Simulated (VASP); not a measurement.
Here is a VASP 6.6.1 calculation.

INCAR

```
PREC = Accurate
ENCUT = 700
EDIFF = 1E-6
ISMEAR = 0
SIGMA = 0.05
LREAL = F
LASPH = T
NELM = 200
ALGO = Normal
ISIF = 2
LWAVE = F
LCHARG = T
ISPIN = 2
MAGMOM = 4.7 -4.7 0 0
LORBIT = 11
LMAXMIX = 4
LDAU = T
LDAUTYPE = 2
LDAUL = 2 -1
LDAUU = 3.9 0
LDAUJ = 0 0
LDAUPRINT = 1
GGA = PE
LELF = T
LVHAR = T
NBANDS = 33
GGA_COMPAT = F
```

Contents of KPOINTS:

```
regular mesh
0
Gamma
  12 12 6
```

File POSCAR:

```
MnO
1.0
    0.0000000000      2.2695972285      2.2695972285
    2.2695972285      0.0000000000      2.2695972285
    4.4801717668      4.4801717668      0.0590226902
Mn O
2 2
Direct
    0.0000000000      0.0000000000      0.0000000000
    0.0000000000      0.0000000000      0.5000000000
    0.5000000006      0.5000000006      0.2499999991
    0.4999999994      0.4999999994      0.7500000009
```

Potentials or basis: VASP PAW PBE potentials, release 64 (Mn_sv, O).

The run is started by

```sh
$ cat potpaw_PBE.64/Mn_sv/POTCAR potpaw_PBE.64/O/POTCAR > POTCAR
$ mpirun -np 1 vasp_std > vasp.out
```

Q: What does it give for the site moments?

A: Mn +4.46, -4.46; O +0.00 μB.

Q: What does it give for the band gap on the k mesh?

A: 1.57 eV.

Q: What does it give for the net moment?

A: 0.00 μB per cell.

Eigenvalues of the final occupation matrices:
```
    site  spin  trace               eigenvalues
site 1 d     1   4.61  0.91 0.91 0.91 0.94 0.94
site 1 d     2   0.15  0.01 0.01 0.01 0.06 0.06
site 2 d     1   0.15  0.01 0.01 0.01 0.06 0.06
site 2 d     2   4.61  0.91 0.91 0.91 0.94 0.94
```

A k mesh can miss the band edges. The state reached can hang on the start; a lower one may exist.

Cost: the PBE+U single point behind this (4 atoms in its input) took 4.3 min of wall time on one MPI rank of Intel Xeon 6975P-C (Granite Rapids). The host was shared with other jobs, which can slow a run.
